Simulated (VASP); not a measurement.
# Ti3Si in VASP: single point with PBE

Aim: the single point of Ti3Si with PBE.

All numbers are computed with VASP 6.6.1; they aren't measurements. Logs are shortened: lines on timing, memory, paths and dates and some standing lists are left out, and cuts for length are marked.

### Step 1. The cell of the first run

The cell holds a slab with vacuum, 4 atoms: a = 2.908 Å, b = 2.908 Å, c = 19.306 Å, α = 90.00°, β = 90.00°, γ = 90.00°.

### Step 2. Single point, PBE

Contents of INCAR:

```
ALGO = Normal ; DIPOL = 0.5 0.5 0.361
EDIFF = 1E-6 ; ENCUT = 400
GGA = PE ; GGA_COMPAT = F
IDIPOL = 3 ; ISIF = 2
ISMEAR = 0 ; LASPH = T
LCHARG = F ; LDIPOL = T
LREAL = F ; LWAVE = F
NBANDS = 28 ; NELM = 120
NELMDL = -8 ; PREC = Accurate
SIGMA = 0.1
```

Contents of KPOINTS:

```
k-points
0
Gamma
  9 9 1
```

Contents of POSCAR:

```
Ti3Si
1.0
    2.9075446931      0.0000000000      0.0000000000
    0.0000000000      2.9075446931      0.0000000000
    0.0000000000      0.0000000000     19.3059825779
Ti Si
3 1
Direct
    0.5000000000      0.5000000000      0.2071896617
    0.0000000000      0.0000000000      0.3057583565
    0.5000000000      0.5000000000      0.4043297225
    0.6666666667      0.8333333333      0.5282367854
```

Potentials or basis: VASP PAW PBE potentials, release 64 (Ti_sv, Si).

Run with:

```sh
$ cat potpaw_PBE.64/Ti_sv/POTCAR potpaw_PBE.64/Si/POTCAR > POTCAR
$ mpirun -np 1 vasp_std > vasp.out
```

OUTCAR:

```text
EDIFF = 1E-6
   ENCUT = 400
   GGA = PE
   ISIF = 2
   ISMEAR = 0
   LASPH = T
   LREAL = F
   NELM = 120
   NELMDL = -8
   PREC = Accurate

 ion  position               nearest neighbor table
   1  0.500  0.500  0.207-   2 2.80   2 2.80   2 2.80   2 2.80
   2  0.000  0.000  0.306-   1 2.80   1 2.80   1 2.80   1 2.80   3 2.80   3 2.80   3 2.80   3 2.80

   3  0.500  0.500  0.404-   4 2.63   2 2.80   2 2.80   2 2.80   2 2.80
   4  0.667  0.833  0.528-   3 2.63

  LATTYP: Found a simple tetragonal cell.
 ALAT       =     2.9075446931
 C/A-ratio  =     6.6399607283

  Lattice vectors:

 A1 = (   2.9075446931,   0.0000000000,   0.0000000000)
 A2 = (   0.0000000000,   2.9075446931,   0.0000000000)
 A3 = (   0.0000000000,   0.0000000000,  19.3059825779)

Analysis of symmetry for initial positions (statically):
=====================================================================
 Subroutine PRICEL returns:
 Original cell was already a primitive cell.

 Routine SETGRP: Setting up the symmetry group for a
 simple tetragonal supercell.

 Subroutine GETGRP returns: Found  1 space group operations
 (whereof  1 operations were pure point group operations)
 out of a pool of 16 trial point group operations.

The static configuration has the point symmetry C_1 .

Analysis of symmetry for dynamics (positions and initial velocities):
=====================================================================
 Subroutine PRICEL returns:
 Original cell was already a primitive cell.

 Routine SETGRP: Setting up the symmetry group for a
 simple tetragonal supercell.

 Subroutine GETGRP returns: Found  1 space group operations
 (whereof  1 operations were pure point group operations)
 out of a pool of 16 trial point group operations.

The dynamic configuration has the point symmetry C_1 .

 Subroutine INISYM returns: Found  1 space group operations
 (whereof  1 operations are pure point group operations),
 and found     1 'primitive' translations

----------------------------------------------------------------------------------------

                                     Primitive cell

  volume of cell :     163.2092

  direct lattice vectors                    reciprocal lattice vectors
     2.907544693  0.000000000  0.000000000     0.343932804  0.000000000  0.000000000
     0.000000000  2.907544693  0.000000000     0.000000000  0.343932804  0.000000000
     0.000000000  0.000000000 19.305982578     0.000000000  0.000000000  0.051797415

  length of vectors
     2.907544693  2.907544693 19.305982578     0.343932804  0.343932804  0.051797415

  position of ions in fractional coordinates (direct lattice)
     0.500000000  0.500000000  0.207189662
     0.000000000  0.000000000  0.305758357
     0.500000000  0.500000000  0.404329723
     0.666666667  0.833333333  0.528236785

  ion indices of the primitive-cell ions
   primitive index   ion index
                 1           1
                 2           2
                 3           3
                 4           4

----------------------------------------------------------------------------------------

 KPOINTS: k-points

Automatic generation of k-mesh.
 Grid dimensions read from file:
 generate k-points for:    9    9    1

 Generating k-lattice:

  Cartesian coordinates                     Fractional coordinates (reciprocal lattice)
     0.038214756  0.000000000  0.000000000     0.111111111  0.000000000  0.000000000
     0.000000000  0.038214756  0.000000000     0.000000000  0.111111111  0.000000000
     0.000000000  0.000000000  0.051797415     0.000000000  0.000000000  1.000000000

  Length of vectors
     0.038214756  0.038214756  0.051797415

  Shift w.r.t. Gamma in fractional coordinates (k-lattice)
     0.000000000  0.000000000  0.000000000

 Subroutine IBZKPT returns following result:
 ===========================================

 Found     41 irreducible k-points:

 Following reciprocal coordinates:
            Coordinates               Weight
  0.000000  0.000000  0.000000      1.000000
  0.111111  0.000000  0.000000      2.000000
  0.000000  0.111111  0.000000      2.000000
  0.222222  0.000000  0.000000      2.000000
  0.000000  0.222222  0.000000      2.000000
  0.333333  0.000000  0.000000      2.000000
[... 16 lines left out ...]
  0.111111  0.444444  0.000000      2.000000
  0.222222  0.222222  0.000000      2.000000
 [... further k-points ...]
   k-points           NKPTS =     41   k-points in BZ     NKDIM =     41   number of bands    NBANDS=     28
   number of dos      NEDOS =    301   number of ions     NIONS =      4
   total plane-waves  NPLWV =  50400
   dimension x,y,z NGX =    20 NGY =   20 NGZ =  126
   dimension x,y,z NGXF=    40 NGYF=   40 NGZF=  252
   ions per type =               3   1
   NGX,Y,Z   is equivalent  to a cutoff of  11.44, 11.44, 10.85 a.u.
   NGXF,Y,Z  is equivalent  to a cutoff of  22.87, 22.87, 21.70 a.u.
 SYSTEM =  unknown system
   PREC   = accura    normal or accurate (medium, high low for compatibility)
   ISTART =      0    job   : 0-new  1-cont  2-samecut
   ICHARG =      2    charge: 1-file 2-atom 10-const
   ISPIN  =      1    spin polarized calculation?
   LNONCOLLINEAR =      F non collinear calculations
   LSORBIT =      F    spin-orbit coupling
   LASPH  =      T    aspherical Exc in radial PAW
   ENCUT  =  400.0 eV  29.40 Ry    5.42 a.u.   4.74  4.74 31.48*2*pi/ulx,y,z
   NELM   =    120;   NELMIN=  2; NELMDL= -8     # of ELM steps
   EDIFF  = 0.1E-05   stopping-criterion for ELM
   LREAL  =      F    real-space projection
   EDIFFG = 0.1E-04   stopping-criterion for IOM
   NSW    =      0    number of steps for IOM
   IBRION =     -1    ionic relax: 0-MD 1-quasi-New 2-CG
   NFREE  =      0    steps in history (QN), initial steepest desc. (CG)
   ISIF   =      2    stress and relaxation
   ISYM   =      2    0-nonsym 1-usesym 2-fastsym
   POTIM  = 0.5000    time-step for ionic-motion
   TEBEG  =    0.0;   TEEND  =   0.0 temperature during run
   PSTRESS=    0.0 pullay stress
   NELECT =      40.0000    total number of electrons
   NUPDOWN=      -1.0000    fix difference up-down
   EMIN   =  10.00;   EMAX   =-10.00  energy-range for DOS
   EFERMI =   0.00;   METHOD = LEGACY
   ISMEAR =     0;   SIGMA  =   0.10  broadening in eV -4-tet -1-fermi 0-gaus
   EFERMI_NEDOS =   21; number of points for ismear=-14 and -15
   IALGO  =     38    algorithm
   IMIX   =      4    mixing-type and parameters
     AMIX     =   0.40;   BMIX     =  1.00
     AMIX_MAG =   1.60;   BMIX_MAG =  1.00
  volume/ion in A,a.u.               =      40.80       275.35
  Fermi-wavevector in a.u.,A,eV,Ry     =   1.024503  1.936030 14.280764  1.049607
  Thomas-Fermi vector in A             =   2.158294
   LORBIT       =      0    0 simple, 1 ext, 2 COOP (PROOUT), +10 PAW based schemes
   GGA     = PE    functional components
   LHFCALC =     F    Hartree Fock is set to
   AEXX    =    0.0000 exact exchange contribution
   IVDW    =     0    specifies the selected vdW correction
   LEPSILON=     F    determine dielectric tensor
   LRPA    =     F    only Hartree local field effects (RPA)
 non-spin polarized calculation
 Gauss-broadening in eV      SIGMA  =   0.10
  energy-cutoff  :      400.00
  volume of cell :      163.21
 maximum number of plane-waves:      2987
   NGX =  9   NGY =  9   NGZ = 63

 dipolmoment           0.000000      0.000000     -0.278423 electrons x Angstroem

 number of electron      40.0000021 magnetization

 dipolmoment           0.000000      0.000000      0.070428 electrons x Angstroem

 Free energy of the ion-electron system (eV)
  ---------------------------------------------------
  ext. energy  EPLUGINS =         0.00000000
  ---------------------------------------------------
  free energy    TOTEN  =       -26.86293165 eV

  energy without entropy =      -26.82189641  energy(sigma->0) =      -26.84241403

 E-fermi :   0.9251     XC(G=0):  -5.8080

 val. band max:        0.9236931240   @ k =   0.3333   0.3333   0.0000
 cond. band min:       0.9407701891   @ k =   0.2222   0.0000   0.0000
 fundamental gap:      0.0170770651
 Fermi energy:         0.9251264298

 k-point     1 :       0.0000    0.0000    0.0000
  band No.  band energies     occupation
      1     -55.8787      2.00000
      2     -55.7493      2.00000
      3     -55.4612      2.00000
      4     -32.3155      2.00000
      5     -32.0901      2.00000
      6     -31.9286      2.00000
[... 20 lines left out ...]
     27       3.4241      0.00000
     28       3.4726      0.00000

 k-point     2 :       0.1111    0.0000    0.0000
  band No.  band energies     occupation
      1     -55.8726      2.00000
      2     -55.7431      2.00000
      3     -55.4588      2.00000
      4     -32.3077      2.00000
      5     -32.1026      2.00000
      6     -31.9591      2.00000
[... 20 lines left out ...]
     27       3.4193      0.00000
     28       3.6137      0.00000

 k-point     3 :       0.0000    0.1111    0.0000
  band No.  band energies     occupation
      1     -55.8726      2.00000
      2     -55.7431      2.00000
      3     -55.4588      2.00000
      4     -32.3075      2.00000
      5     -32.1019      2.00000
      6     -31.9613      2.00000
[... 20 lines left out ...]
     27       3.4239      0.00000
     28       3.5930      0.00000

 k-point     4 :       0.2222    0.0000    0.0000
  band No.  band energies     occupation
      1     -55.8574      2.00000
      2     -55.7274      2.00000
      3     -55.4529      2.00000
      4     -32.2958      2.00000
      5     -32.1532      2.00000
      6     -32.0382      2.00000
[... 20 lines left out ...]
     27       3.1980      0.00000
     28       3.2306      0.00000

 k-point     5 :       0.0000    0.2222    0.0000
  band No.  band energies     occupation
      1     -55.8574      2.00000
      2     -55.7274      2.00000
      3     -55.4530      2.00000
      4     -32.2947      2.00000
      5     -32.1522      2.00000
      6     -32.0353      2.00000
[... 20 lines left out ...]
     27       3.2156      0.00000
     28       3.2367      0.00000

 k-point     6 :       0.3333    0.0000    0.0000
  band No.  band energies     occupation
      1     -55.8399      2.00000
      2     -55.7088      2.00000
      3     -55.4467      2.00000
      4     -32.3057      2.00000
      5     -32.2488      2.00000
      6     -32.1252      2.00000
[... 463 lines left out ...]
      5     -32.3057      2.00000
      6     -32.1770      2.00000
[... 20 lines left out ...]
     27       2.9289      0.00000
     28       3.4728      0.00000

 k-point    22 :      -0.4444    0.1111    0.0000
  band No.  band energies     occupation
      1     -55.8241      2.00000
      2     -55.6920      2.00000
      3     -55.4384      2.00000
      4     -32.3147      2.00000
      5     -32.3069      2.00000
      6     -32.1982      2.00000
[... 20 lines left out ...]
     27       2.9437      0.00000
     28       3.1241      0.00000

 k-point    23 :       0.1111    0.4444    0.0000
  band No.  band energies     occupation
      1     -55.8241      2.00000
      2     -55.6920      2.00000
      3     -55.4385      2.00000
      4     -32.3112      2.00000
      5     -32.3060      2.00000
      6     -32.1770      2.00000
[... 20 lines left out ...]
     27       2.9181      0.00000
     28       3.5018      0.00000

 k-point    24 :       0.2222    0.2222    0.0000
  band No.  band energies     occupation
      1     -55.8381      2.00000
      2     -55.7074      2.00000
      3     -55.4415      2.00000
      4     -32.2681      2.00000
      5     -32.1230      2.00000
      6     -32.0764      2.00000
[... 20 lines left out ...]
     27       2.9894      0.00000
     28       3.2212      0.00000

 [... further k-points ...]

------------------------ aborting loop because EDIFF is reached ----------------------------------------

 vacuum level on the upper side and lower side of the slab       (xc-potential included)         0.480        -0.980

  FORCE on cell =-STRESS in cart. coord.  units (eV):
  Direction    XX          YY          ZZ          XY          YZ          ZX
  --------------------------------------------------------------------------------------
  -------------------------------------------------------------------------------------
  Total       -4.0112830     -3.6421085      0.6147851      0.3322561      0.8395885      0.8331498
  in kB      -39.3775939    -35.7535154      6.0351658      3.2616613      8.2419948      8.1787880
  external PRESSURE =     -23.0319812 kB  Pullay stress =       0.0000000 kB

 VOLUME and BASIS-vectors are now :
 -----------------------------------------------------------------------------
  energy-cutoff  :      400.00
  volume of cell :      163.21
      direct lattice vectors                 reciprocal lattice vectors
     2.907544693  0.000000000  0.000000000     0.343932804  0.000000000  0.000000000
     0.000000000  2.907544693  0.000000000     0.000000000  0.343932804  0.000000000
     0.000000000  0.000000000 19.305982578     0.000000000  0.000000000  0.051797415

 POSITION                                       TOTAL-FORCE (eV/Angst)
 -----------------------------------------------------------------------------------
      1.45377      1.45377      4.00000         0.016953      0.019762      0.054868
      0.00000      0.00000      5.90297         0.062443      0.050300     -0.576050
      1.45377      1.45377      7.80598        -0.504412     -0.492912      0.512396
      1.93836      2.42295     10.19813         0.425016      0.422850      0.008786
 -----------------------------------------------------------------------------------
    total drift:                               -0.000079     -0.000085      0.001153

  FREE ENERGIE OF THE ION-ELECTRON SYSTEM (eV)
  ---------------------------------------------------
  free  energy   TOTEN  =       -26.8629316522 eV

  energy  without entropy=      -26.8218964149  energy(sigma->0) =      -26.84241403

 vacuum level on the upper side and lower side of the slab         5.977         4.426
```

It took 3.9 min on 1 thread of Intel Xeon 8481C, shared host; peak memory 0.27 GiB.

What came out:

| Item | Value |
| --- | --- |
| Free energy | -26.8629 eV |
| Largest force | 0.872 eV/Å |
| Band gap on the k mesh | zero (bands 20 and 21 overlap by 0.21 eV) |

Forces in eV/Å, atoms in the order of the input:
```
Ti   0.017  0.020  0.055
Ti   0.062  0.050 -0.576
Ti  -0.504 -0.493  0.512
Si   0.425  0.423  0.009
```

Levels at points of the mesh, in eV from the Fermi level:
| k point | band 16 | band 17 | band 18 | band 19 | band 20 | band 21 | band 22 | band 23 | band 24 | band 25 |
| --- | --- | --- | --- | --- | --- | --- | --- | --- | --- | --- |
| (0.00, 0.00, 0.00) | -2.67 | -1.63 | -1.33 | -0.60 | -0.01 | 0.75 | 1.08 | 1.09 | 1.95 | 1.97 |
